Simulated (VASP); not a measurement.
# CrO2 (P4_2/mnm) in VASP: single point with PBE+U

Aim: the single point of CrO2 with PBE+U.

Program: VASP 6.6.1. These are calculated values, not measurements. Logs are shortened: lines on timing, memory, paths and dates and some standing lists are left out, and cuts for length are marked.

**1. The cell of the first run**

It takes space group P4_2/mnm (No. 136, tetragonal). The conventional cell has a = 4.421 Å, b = 4.421 Å, c = 2.917 Å, α = 90.00°, β = 90.00°, γ = 90.00°. Within 2.5 Å of Cr (site symmetry mmm) lie 6 O at 1.88 to 1.92 Å. O (site symmetry m2m) has 3 Cr at 1.88 to 1.92 Å and 1 O at 2.49 Å within 2.5 Å.

**2. Single point, PBE+U, collinear spin, ferromagnetic start**

File INCAR:

```
  PREC = Accurate
  ENCUT = 600
  EDIFF = 1E-6
  ISMEAR = 0
  SIGMA = 0.1
  LREAL = False
  LASPH = True
  NELM = 200
  ALGO = Normal
  ISIF = 2
  LWAVE = False
  LCHARG = False
  ISPIN = 2
  MAGMOM = 2 2 0 0 0 0
  LORBIT = 11
  LMAXMIX = 4
  LDAU = True
  LDAUTYPE = 2
  LDAUL = 2 -1
  LDAUU = 1.7 0
  LDAUJ = 0 0
  LDAUPRINT = 1
  GGA = PE
  NBANDS = 37
  GGA_COMPAT = False
```

File KPOINTS:

```
Automatic mesh
0
Gamma
  4 4 6
```

File POSCAR:

```
CrO2
1.0
    4.4210000000      0.0000000000      0.0000000000
    0.0000000000      4.4210000000      0.0000000000
    0.0000000000      0.0000000000      2.9170000000
Cr O
2 4
Direct
    0.0000000000      0.0000000000      0.0000000000
    0.5000000000      0.5000000000      0.5000000000
    0.3010000000      0.3010000000      0.0000000000
    0.1990000000      0.8010000000      0.5000000000
    0.6990000000      0.6990000000      0.0000000000
    0.8010000000      0.1990000000      0.5000000000
```

Potentials or basis: VASP PAW PBE potentials, release 64 (Cr_pv, O).

Command:

```console
cat potpaw_PBE.64/Cr_pv/POTCAR potpaw_PBE.64/O/POTCAR > POTCAR
mpirun -np 1 vasp_std > vasp.out
```

OUTCAR:

```text
PREC = Accurate
   ENCUT = 600
   EDIFF = 1E-6
   ISMEAR = 0
   LREAL = False
   LASPH = True
   NELM = 200
   ISIF = 2
   ISPIN = 2
   LORBIT = 11
   GGA = PE

 ion  position               nearest neighbor table
   1  0.000  0.000  0.000-   3 1.88   5 1.88   4 1.92   6 1.92   4 1.92   6 1.92
   2  0.500  0.500  0.500-   4 1.88   6 1.88   5 1.92   3 1.92   3 1.92   5 1.92
   3  0.301  0.301  0.000-   1 1.88   2 1.92   2 1.92
   4  0.199  0.801  0.500-   2 1.88   1 1.92   1 1.92
   5  0.699  0.699  0.000-   1 1.88   2 1.92   2 1.92
   6  0.801  0.199  0.500-   2 1.88   1 1.92   1 1.92

  LATTYP: Found a simple tetragonal cell.
 ALAT       =     4.4210000000
 C/A-ratio  =     0.6598054739

  Lattice vectors:

 A1 = (   4.4210000000,   0.0000000000,   0.0000000000)
 A2 = (   0.0000000000,   4.4210000000,   0.0000000000)
 A3 = (   0.0000000000,   0.0000000000,   2.9170000000)

Analysis of symmetry for initial positions (statically):
=====================================================================
 Subroutine PRICEL returns:
 Original cell was already a primitive cell.

 Routine SETGRP: Setting up the symmetry group for a
 simple tetragonal supercell.

 Subroutine GETGRP returns: Found 16 space group operations
 (whereof  8 operations were pure point group operations)
 out of a pool of 16 trial point group operations.

The static configuration has the point symmetry D_2h.
 The point group associated with its full space group is D_4h.

Analysis of symmetry for dynamics (positions and initial velocities):
=====================================================================
 Subroutine PRICEL returns:
 Original cell was already a primitive cell.

 Routine SETGRP: Setting up the symmetry group for a
 simple tetragonal supercell.

 Subroutine GETGRP returns: Found 16 space group operations
 (whereof  8 operations were pure point group operations)
 out of a pool of 16 trial point group operations.

The dynamic configuration has the point symmetry D_2h.
 The point group associated with its full space group is D_4h.

Analysis of structural, dynamic, and magnetic symmetry:
=====================================================================
 Subroutine PRICEL returns:
 Original cell was already a primitive cell.

 Routine SETGRP: Setting up the symmetry group for a
 simple tetragonal supercell.

 Subroutine GETGRP returns: Found 16 space group operations
 (whereof  8 operations were pure point group operations)
 out of a pool of 16 trial point group operations.

The overall configuration has the point symmetry D_2h.
 The point group associated with its full space group is D_4h.

 Subroutine INISYM returns: Found 16 space group operations
 (whereof  8 operations are pure point group operations),
 and found     1 'primitive' translations

----------------------------------------------------------------------------------------

                                     Primitive cell

  volume of cell :      57.0135

  direct lattice vectors                    reciprocal lattice vectors
     4.421000000  0.000000000  0.000000000     0.226193169  0.000000000  0.000000000
     0.000000000  4.421000000  0.000000000     0.000000000  0.226193169  0.000000000
     0.000000000  0.000000000  2.917000000     0.000000000  0.000000000  0.342817964

  length of vectors
     4.421000000  4.421000000  2.917000000     0.226193169  0.226193169  0.342817964
[... 157 lines left out ...]
  o =  0.3214  v =  0.0000  0.0000  0.0000  0.0000  0.0000 -0.8418 -0.0000  0.5398  0.0000 -0.0000      0.0000  0.0000  0.0000  0.0000  0.0000  0.0000  0.0000  0.0000  0.0000  0.0000
  o =  0.3980  v =  0.0000  0.7071  0.0000 -0.7071 -0.0000  0.0000  0.0000  0.0000  0.0000  0.0000      0.0000  0.0000  0.0000  0.0000  0.0000  0.0000  0.0000  0.0000  0.0000  0.0000
  o =  0.4398  v = -0.8356  0.0000  0.5493  0.0000  0.0000  0.0000  0.0000  0.0000  0.0000  0.0000      0.0000  0.0000  0.0000  0.0000  0.0000  0.0000  0.0000  0.0000  0.0000  0.0000
  o =  0.5295  v = -0.0000 -0.0000  0.0000  0.0000 -1.0000  0.0000  0.0000  0.0000  0.0000  0.0000      0.0000  0.0000  0.0000  0.0000  0.0000  0.0000  0.0000  0.0000  0.0000  0.0000
  o =  0.8030  v =  0.0000  0.7071  0.0000  0.7071 -0.0000  0.0000  0.0000  0.0000  0.0000  0.0000      0.0000  0.0000  0.0000  0.0000  0.0000  0.0000  0.0000  0.0000  0.0000  0.0000
  o =  0.9402  v = -0.5493  0.0000 -0.8356  0.0000  0.0000  0.0000  0.0000  0.0000  0.0000  0.0000      0.0000  0.0000  0.0000  0.0000  0.0000  0.0000  0.0000  0.0000  0.0000  0.0000

atom =   2  type =  1  l = 2

 onsite density matrix

spin component  1

  0.5908  0.0000 -0.2297  0.0000 -0.0000
  0.0000  0.6005  0.0000 -0.2025  0.0000
 -0.2297  0.0000  0.7892  0.0000  0.0000
  0.0000 -0.2025  0.0000  0.6005  0.0000
 -0.0000  0.0000  0.0000  0.0000  0.5295

spin component  2

  0.2488  0.0000  0.1132  0.0000  0.0000
  0.0000  0.2072  0.0000  0.1053  0.0000
  0.1132  0.0000  0.1449  0.0000 -0.0000
  0.0000  0.1053  0.0000  0.2072  0.0000
  0.0000  0.0000 -0.0000  0.0000  0.1228

 occupancies and eigenvectors

  o =  0.0724  v =  0.0000  0.0000  0.0000  0.0000  0.0000 -0.5398  0.0000  0.8418 -0.0000  0.0000      0.0000  0.0000  0.0000  0.0000  0.0000  0.0000  0.0000  0.0000  0.0000  0.0000
  o =  0.1019  v =  0.0000  0.0000  0.0000  0.0000  0.0000 -0.0000 -0.7071  0.0000  0.7071  0.0000      0.0000  0.0000  0.0000  0.0000  0.0000  0.0000  0.0000  0.0000  0.0000  0.0000
  o =  0.1228  v =  0.0000  0.0000  0.0000  0.0000  0.0000 -0.0000 -0.0000  0.0000  0.0000 -1.0000      0.0000  0.0000  0.0000  0.0000  0.0000  0.0000  0.0000  0.0000  0.0000  0.0000
  o =  0.3125  v =  0.0000  0.0000  0.0000  0.0000  0.0000 -0.0000 -0.7071 -0.0000 -0.7071 -0.0000      0.0000  0.0000  0.0000  0.0000  0.0000  0.0000  0.0000  0.0000  0.0000  0.0000
  o =  0.3214  v =  0.0000  0.0000  0.0000  0.0000  0.0000 -0.8418  0.0000 -0.5398  0.0000  0.0000      0.0000  0.0000  0.0000  0.0000  0.0000  0.0000  0.0000  0.0000  0.0000  0.0000
  o =  0.3980  v = -0.0000  0.7071 -0.0000  0.7071  0.0000  0.0000  0.0000  0.0000  0.0000  0.0000      0.0000  0.0000  0.0000  0.0000  0.0000  0.0000  0.0000  0.0000  0.0000  0.0000
  o =  0.4398  v =  0.8356  0.0000  0.5493  0.0000 -0.0000  0.0000  0.0000  0.0000  0.0000  0.0000      0.0000  0.0000  0.0000  0.0000  0.0000  0.0000  0.0000  0.0000  0.0000  0.0000
  o =  0.5295  v = -0.0000  0.0000 -0.0000  0.0000 -1.0000  0.0000  0.0000  0.0000  0.0000  0.0000      0.0000  0.0000  0.0000  0.0000  0.0000  0.0000  0.0000  0.0000  0.0000  0.0000
  o =  0.8030  v =  0.0000 -0.7071 -0.0000  0.7071  0.0000  0.0000  0.0000  0.0000  0.0000  0.0000      0.0000  0.0000  0.0000  0.0000  0.0000  0.0000  0.0000  0.0000  0.0000  0.0000
  o =  0.9402  v = -0.5493 -0.0000  0.8356  0.0000  0.0000  0.0000  0.0000  0.0000  0.0000  0.0000      0.0000  0.0000  0.0000  0.0000  0.0000  0.0000  0.0000  0.0000  0.0000  0.0000

 number of electron      48.0000027 magnetization       4.0000019

 Free energy of the ion-electron system (eV)
  ---------------------------------------------------
  ext. energy  EPLUGINS =         0.00000000
  ---------------------------------------------------
  free energy    TOTEN  =       -47.44945905 eV

  energy without entropy =      -47.44202628  energy(sigma->0) =      -47.44574267

 E-fermi :   5.4565     XC(G=0): -11.9068

 val. band max:        5.4483408656   @ k =   0.2500   0.0000   0.3333
 cond. band min:       5.4621351792   @ k =   0.5000   0.5000   0.5000
 fundamental gap:      0.0137943136
 Fermi energy:         5.4565083858

 spin component 1

 k-point     1 :       0.0000    0.0000    0.0000
  band No.  band energies     occupation
      1     -39.3836      1.00000
      2     -39.3836      1.00000
      3     -39.2841      1.00000
      4     -39.2841      1.00000
      5     -39.1302      1.00000
      6     -39.1161      1.00000
[... 925 lines left out ...]
     35      17.0787      0.00000
     36      17.0787      0.00000
 Fermi energy:         5.4565083858

 spin component 2

 k-point     1 :       0.0000    0.0000    0.0000
  band No.  band energies     occupation
      1     -37.2393      1.00000
      2     -37.2393      1.00000
      3     -36.9633      1.00000
      4     -36.9633      1.00000
      5     -36.5965      1.00000
      6     -36.5793      1.00000
[... 925 lines left out ...]
     35      17.1726      0.00000
     36      17.1726      0.00000
 [bands above 36 left out]

------------------------ aborting loop because EDIFF is reached ----------------------------------------

  FORCE on cell =-STRESS in cart. coord.  units (eV):
  Direction    XX          YY          ZZ          XY          YZ          ZX
  --------------------------------------------------------------------------------------
  -------------------------------------------------------------------------------------
  Total        2.0544168      2.0544168      2.7088836     -0.0000000      0.0000000      0.0000000
  in kB       57.7326745     57.7326745     76.1243268     -0.0000000      0.0000000      0.0000000
  external PRESSURE =      63.8632253 kB  Pullay stress =       0.0000000 kB

 VOLUME and BASIS-vectors are now :
 -----------------------------------------------------------------------------
  energy-cutoff  :      600.00
  volume of cell :       57.01
      direct lattice vectors                 reciprocal lattice vectors
     4.421000000  0.000000000  0.000000000     0.226193169  0.000000000  0.000000000
     0.000000000  4.421000000  0.000000000     0.000000000  0.226193169  0.000000000
     0.000000000  0.000000000  2.917000000     0.000000000  0.000000000  0.342817964

 POSITION                                       TOTAL-FORCE (eV/Angst)
 -----------------------------------------------------------------------------------
      0.00000      0.00000      0.00000         0.000000      0.000000      0.000000
      2.21050      2.21050      1.45850         0.000000      0.000000      0.000000
      1.33072      1.33072      0.00000         0.073904      0.073904     -0.000000
      0.87978      3.54122      1.45850        -0.073904      0.073904     -0.000000
      3.09028      3.09028      0.00000        -0.073904     -0.073904      0.000000
      3.54122      0.87978      1.45850         0.073904     -0.073904      0.000000
 -----------------------------------------------------------------------------------
    total drift:                                0.000000      0.000000      0.000000

  FREE ENERGIE OF THE ION-ELECTRON SYSTEM (eV)
  ---------------------------------------------------
  free  energy   TOTEN  =       -47.4494590520 eV

  energy  without entropy=      -47.4420262796  energy(sigma->0) =      -47.44574267

 total charge

# of ion       s       p       d       tot
------------------------------------------
    1        0.370   6.469   4.004  10.843
    2        0.370   6.469   4.004  10.843
    3        1.568   3.473   0.000   5.042
    4        1.568   3.473   0.000   5.042
    5        1.568   3.473   0.000   5.042
    6        1.568   3.473   0.000   5.042
--------------------------------------------------
tot          7.014  26.832   8.007  41.853

 magnetization (x)

# of ion       s       p       d       tot
------------------------------------------
    1        0.026   0.034   2.176   2.236
    2        0.026   0.034   2.176   2.236
    3       -0.004  -0.126   0.000  -0.130
    4       -0.004  -0.126   0.000  -0.130
    5       -0.004  -0.126   0.000  -0.130
    6       -0.004  -0.126   0.000  -0.130
--------------------------------------------------
tot          0.035  -0.435   4.353   3.953
```

Wall time 87 s (1 thread of Intel Xeon 8481C, shared host); peak memory 0.25 GiB.

Results:

```yaml
Free_energy: -47.4495 eV
Pressure: 6.4 GPa
Largest_force: 0.105 eV/Å
Band_gap_on_the_k_mesh: zero (filled and empty bands overlap)
Net_moment: 4.00 μB per cell
Site_moments: Cr +2.24; O -0.13 μB
Valence_electrons_inside_the_program's_atomic_spheres: Cr 10.84; O 5.04
```

Forces in eV/Å, atoms in the order of the input:
```
Cr   0.000  0.000  0.000
Cr   0.000  0.000  0.000
O    0.074  0.074  0.000
O   -0.074  0.074  0.000
O   -0.074 -0.074  0.000
O    0.074 -0.074  0.000
```

Levels at points of the mesh, in eV from the Fermi level:
Spin up:
| k point | band 22 | band 23 | band 24 | band 25 | band 26 | band 27 | band 28 | band 29 | band 30 | band 31 |
| --- | --- | --- | --- | --- | --- | --- | --- | --- | --- | --- |
| (0.00, 0.00, 0.00) | -1.48 | -1.34 | -1.20 | -0.88 | -0.88 | -0.27 | 1.33 | 1.36 | 3.98 | 3.98 |
| (0.50, 0.00, 0.00) | -1.36 | -1.09 | -1.09 | -0.46 | -0.46 | 0.47 | 0.47 | 3.62 | 3.62 | 3.69 |
| (0.50, 0.50, 0.00) | -1.95 | -1.84 | -1.84 | -1.45 | -1.45 | 1.09 | 1.09 | 2.97 | 2.97 | 3.96 |
| (0.00, 0.00, 0.50) | -2.43 | -1.21 | -1.21 | 0.18 | 0.18 | 0.65 | 0.65 | 2.74 | 2.74 | 3.20 |
| (0.50, 0.00, 0.50) | -1.60 | -1.55 | -1.55 | -1.14 | -1.14 | 0.96 | 0.96 | 1.90 | 1.90 | 4.57 |
| (0.50, 0.50, 0.50) | -1.46 | -1.21 | -1.21 | -0.11 | -0.11 | 0.01 | 0.01 | 3.20 | 3.20 | 3.36 |
Spin down:
| k point | band 20 | band 21 | band 22 | band 23 | band 24 | band 25 |
| --- | --- | --- | --- | --- | --- | --- |
| (0.00, 0.00, 0.00) | -1.17 | -1.17 | -0.72 | 1.67 | 1.74 | 1.98 |
| (0.50, 0.00, 0.00) | -2.58 | -1.52 | -1.52 | 2.36 | 2.36 | 2.73 |
| (0.50, 0.50, 0.00) | -2.29 | -2.01 | -2.01 | 1.71 | 1.71 | 2.13 |
| (0.00, 0.00, 0.50) | -3.36 | -2.32 | -2.32 | 2.37 | 2.37 | 3.00 |
| (0.50, 0.00, 0.50) | -2.79 | -1.86 | -1.86 | 1.49 | 1.49 | 3.00 |
| (0.50, 0.50, 0.50) | -2.15 | -1.39 | -1.39 | 2.02 | 2.02 | 2.82 |

Eigenvalues of the final occupation matrices:
| site | spin | trace | eigenvalues |
| --- | --- | --- | --- |
| site 1 d | 1 | 3.11 | 0.40 0.44 0.53 0.80 0.94 |
| site 1 d | 2 | 0.93 | 0.07 0.10 0.12 0.31 0.32 |
| site 2 d | 1 | 3.11 | 0.40 0.44 0.53 0.80 0.94 |
| site 2 d | 2 | 0.93 | 0.07 0.10 0.12 0.31 0.32 |

Caveat: the cell stands under pressure; the run started ferromagnetic, and an antiferromagnetic order may lie lower in energy.
